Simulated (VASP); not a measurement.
# AlP (F-43m) in VASP: single point with PBE

Aim: the single point of AlP with PBE.

Everything below comes from runs of VASP 6.6.1. Logs are shortened: lines on timing, memory, paths and dates and some standing lists are left out, and cuts for length are marked.

### 1 The cell of the first run

The structure is cubic, space group F-43m (No. 216). Conventional cell: a = 5.507 Å, b = 5.507 Å, c = 5.507 Å, α = 90.00°, β = 90.00°, γ = 90.00°. Within 3.1 Å of Al (site symmetry -43m) lie 4 P at 2.38 Å. Within 3.1 Å of P (site symmetry -43m) lie 4 Al at 2.38 Å.

### 2 Single point, PBE

INCAR

```
SYSTEM = AlP
ALGO = Normal
EDIFF = 1E-6
ENCUT = 500
GGA = PE
GGA_COMPAT = .False.
ISIF = 2
ISMEAR = 0
LASPH = .True.
LCHARG = .True.
LELF = .True.
LREAL = .False.
LVHAR = .True.
LWAVE = .False.
NBANDS = 11
NELM = 120
PREC = Accurate
SIGMA = 0.01
```

KPOINTS

```
k-points
0
Gamma
  9 9 9
  0 0 0
```

POSCAR

```
AlP
1.0
    0.0000000000      2.7534782194      2.7534782194
    2.7534782194      0.0000000000      2.7534782194
    2.7534782194      2.7534782194      0.0000000000
Al P
1 1
Direct
    0.0000000000      0.0000000000      0.0000000000
    0.2500000000      0.2500000000      0.2500000000
```

Potentials or basis: VASP PAW PBE potentials, release 64 (Al, P).

Run with:

```sh
$ cat potpaw_PBE.64/Al/POTCAR potpaw_PBE.64/P/POTCAR > POTCAR
$ mpirun -np 1 vasp_std > vasp.out
```

OUTCAR:

```text
SYSTEM = AlP
   EDIFF = 1E-6
   ENCUT = 500
   GGA = PE
   ISIF = 2
   ISMEAR = 0
   LASPH = .True.
   LREAL = .False.
   NELM = 120
   PREC = Accurate

 ion  position               nearest neighbor table
   1  0.000  0.000  0.000-   2 2.38   2 2.38   2 2.38   2 2.38
   2  0.250  0.250  0.250-   1 2.38   1 2.38   1 2.38   1 2.38

  LATTYP: Found a face centered cubic cell.
 ALAT       =     5.5069564388

  Lattice vectors:

 A1 = (   0.0000000000,   2.7534782194,   2.7534782194)
 A2 = (   2.7534782194,   0.0000000000,   2.7534782194)
 A3 = (   2.7534782194,   2.7534782194,   0.0000000000)

Analysis of symmetry for initial positions (statically):
=====================================================================
 Subroutine PRICEL returns:
 Original cell was already a primitive cell.

 Routine SETGRP: Setting up the symmetry group for a
 face centered cubic supercell.

 Subroutine GETGRP returns: Found 24 space group operations
 (whereof 24 operations were pure point group operations)
 out of a pool of 48 trial point group operations.

The static configuration has the point symmetry T_d .

Analysis of symmetry for dynamics (positions and initial velocities):
=====================================================================
 Subroutine PRICEL returns:
 Original cell was already a primitive cell.

 Routine SETGRP: Setting up the symmetry group for a
 face centered cubic supercell.

 Subroutine GETGRP returns: Found 24 space group operations
 (whereof 24 operations were pure point group operations)
 out of a pool of 48 trial point group operations.

The dynamic configuration has the point symmetry T_d .

 Subroutine INISYM returns: Found 24 space group operations
 (whereof 24 operations are pure point group operations),
 and found     1 'primitive' translations

----------------------------------------------------------------------------------------

                                     Primitive cell

  volume of cell :      41.7518

  direct lattice vectors                    reciprocal lattice vectors
     0.000000000  2.753478219  2.753478219    -0.181588507  0.181588507  0.181588507
     2.753478219  0.000000000  2.753478219     0.181588507 -0.181588507  0.181588507
     2.753478219  2.753478219  0.000000000     0.181588507  0.181588507 -0.181588507

  length of vectors
     3.894006242  3.894006242  3.894006242     0.314520521  0.314520521  0.314520521

  position of ions in fractional coordinates (direct lattice)
     0.000000000  0.000000000  0.000000000
     0.250000000  0.250000000  0.250000000

[... 85 lines left out ...]
   TEBEG  =    0.0;   TEEND  =   0.0 temperature during run
   PSTRESS=    0.0 pullay stress
   NELECT =       8.0000    total number of electrons
   NUPDOWN=      -1.0000    fix difference up-down
   EMIN   =  10.00;   EMAX   =-10.00  energy-range for DOS
   EFERMI =   0.00;   METHOD = LEGACY
   ISMEAR =     0;   SIGMA  =   0.01  broadening in eV -4-tet -1-fermi 0-gaus
   EFERMI_NEDOS =   21; number of points for ismear=-14 and -15
   IALGO  =     38    algorithm
   IMIX   =      4    mixing-type and parameters
     AMIX     =   0.40;   BMIX     =  1.00
     AMIX_MAG =   1.60;   BMIX_MAG =  1.00
  volume/ion in A,a.u.               =      20.88       140.88
  Fermi-wavevector in a.u.,A,eV,Ry     =   0.943800  1.783523 12.119497  0.890758
  Thomas-Fermi vector in A             =   2.071542
   LORBIT       =      0    0 simple, 1 ext, 2 COOP (PROOUT), +10 PAW based schemes
   GGA     = PE    functional components
   LHFCALC =     F    Hartree Fock is set to
   AEXX    =    0.0000 exact exchange contribution
   IVDW    =     0    specifies the selected vdW correction
   LEPSILON=     F    determine dielectric tensor
   LRPA    =     F    only Hartree local field effects (RPA)
 non-spin polarized calculation
 Gauss-broadening in eV      SIGMA  =   0.01
  energy-cutoff  :      500.00
  volume of cell :       41.75
 maximum number of plane-waves:      1070
   NGX = 15   NGY = 15   NGZ = 15

 number of electron       8.0000001 magnetization

 Free energy of the ion-electron system (eV)
  ---------------------------------------------------
  ext. energy  EPLUGINS =         0.00000000
  ---------------------------------------------------
  free energy    TOTEN  =       -10.37737707 eV

  energy without entropy =      -10.37737707  energy(sigma->0) =      -10.37737707

 E-fermi :   4.4722     XC(G=0):  -9.1096

 val. band max:        4.3473307043   @ k =   0.0000   0.0000   0.0000
 cond. band min:       6.0514060264   @ k =   0.4444   0.4444   0.0000
 fundamental gap:      1.7040753220
 Fermi energy:         4.4721612309

 k-point     1 :       0.0000    0.0000    0.0000
  band No.  band energies     occupation
      1      -7.0124      2.00000
      2       4.3473      2.00000
      3       4.3473      2.00000
      4       4.3473      2.00000
      5       7.4343      0.00000
      6       8.8731      0.00000
      7       8.8731      0.00000
      8       8.8731      0.00000
      9      13.1530      0.00000
     10      13.1530      0.00000
     11      14.4607      0.00000
[... 309 lines left out ...]
 k-point    24 :       0.4444    0.4444    0.0000
  band No.  band energies     occupation
      1      -4.8814      2.00000
      2      -0.7037      2.00000
      3       2.3391      2.00000
      4       2.3391      2.00000
      5       6.0514      0.00000
      6       6.8990      0.00000
      7      14.5718      0.00000
      8      14.5718      0.00000
      9      15.7274      0.00000
     10      16.6633      0.00000
     11      16.9846      0.00000

 [... further k-points ...]

------------------------ aborting loop because EDIFF is reached ----------------------------------------

  FORCE on cell =-STRESS in cart. coord.  units (eV):
  Direction    XX          YY          ZZ          XY          YZ          ZX
  --------------------------------------------------------------------------------------
  -------------------------------------------------------------------------------------
  Total       -0.0143108     -0.0143108     -0.0143108      0.0000000      0.0000000     -0.0000000
  in kB       -0.5491590     -0.5491590     -0.5491590      0.0000000      0.0000000     -0.0000000
  external PRESSURE =      -0.5491590 kB  Pullay stress =       0.0000000 kB

 VOLUME and BASIS-vectors are now :
 -----------------------------------------------------------------------------
  energy-cutoff  :      500.00
  volume of cell :       41.75
      direct lattice vectors                 reciprocal lattice vectors
     0.000000000  2.753478219  2.753478219    -0.181588507  0.181588507  0.181588507
     2.753478219  0.000000000  2.753478219     0.181588507 -0.181588507  0.181588507
     2.753478219  2.753478219  0.000000000     0.181588507  0.181588507 -0.181588507

 POSITION                                       TOTAL-FORCE (eV/Angst)
 -----------------------------------------------------------------------------------
      0.00000      0.00000      0.00000         0.000000     -0.000000      0.000000
      1.37674      1.37674      1.37674        -0.000000      0.000000     -0.000000
 -----------------------------------------------------------------------------------
    total drift:                               -0.000000     -0.000000      0.000000

  FREE ENERGIE OF THE ION-ELECTRON SYSTEM (eV)
  ---------------------------------------------------
  free  energy   TOTEN  =       -10.3773770654 eV

  energy  without entropy=      -10.3773770654  energy(sigma->0) =      -10.37737707
```

OSZICAR:

```text
N       E                     dE             d eps       ncg     rms          rms(c)
DAV:   1     0.115957151807E+02    0.11596E+02   -0.30107E+03   770   0.534E+02
DAV:   2    -0.981155261977E+01   -0.21407E+02   -0.20436E+02  1021   0.869E+01
DAV:   3    -0.107115272210E+02   -0.89997E+00   -0.89725E+00   994   0.169E+01
DAV:   4    -0.107187283480E+02   -0.72011E-02   -0.72004E-02   937   0.179E+00
DAV:   5    -0.107188493249E+02   -0.12098E-03   -0.12098E-03   966   0.223E-01    0.441E+00
DAV:   6    -0.104167574997E+02    0.30209E+00   -0.62557E-01   877   0.291E+00    0.279E+00
DAV:   7    -0.103768274332E+02    0.39930E-01   -0.21059E-01   931   0.185E+00    0.142E+00
DAV:   8    -0.103772944126E+02   -0.46698E-03   -0.14988E-02   882   0.592E-01    0.241E-01
DAV:   9    -0.103772054269E+02    0.88986E-04   -0.73977E-04   926   0.148E-01    0.999E-02
DAV:  10    -0.103773720961E+02   -0.16667E-03   -0.25277E-04   860   0.829E-02    0.130E-02
DAV:  11    -0.103773763456E+02   -0.42495E-05   -0.25751E-05   992   0.226E-02    0.766E-03
DAV:  12    -0.103773770654E+02   -0.71985E-06   -0.14381E-06   881   0.689E-03
   1 F= -.10377377E+02 E0= -.10377377E+02  d E =-.490872E-72
```

stdout:

```text
POSCAR found type information on POSCAR AlP
 POSCAR found :  2 types and       2 ions
 scaLAPACK will be used
 LDA part: xc-table for (Slater+PW92), standard interpolation
 POSCAR, INCAR and KPOINTS ok, starting setup
 FFT: planning ... GRIDC
 FFT: planning ... GRID_SOFT
 FFT: planning ... GRID
 WAVECAR not read
 entering main loop
```

It took 10 s on 1 thread of AMD EPYC 7R13 (Zen 3), shared host; peak memory 0.12 GiB.

Results:

```
Free energy            : -10.3774 eV
Pressure               : -0.1 GPa
Band gap on the k mesh : 1.70 eV (least direct gap 3.09 eV)
```

Levels at points of the mesh, in eV from the valence-band top:
```
           k point  band 1  band 2  band 3  band 4  band 5  band 6  band 7  band 8
(0.00, 0.00, 0.00)  -11.36    0.00    0.00    0.00    3.09    4.53    4.53    4.53
```

Caveat: an odd mesh through Γ misses points on the zone boundary, where band edges can lie.
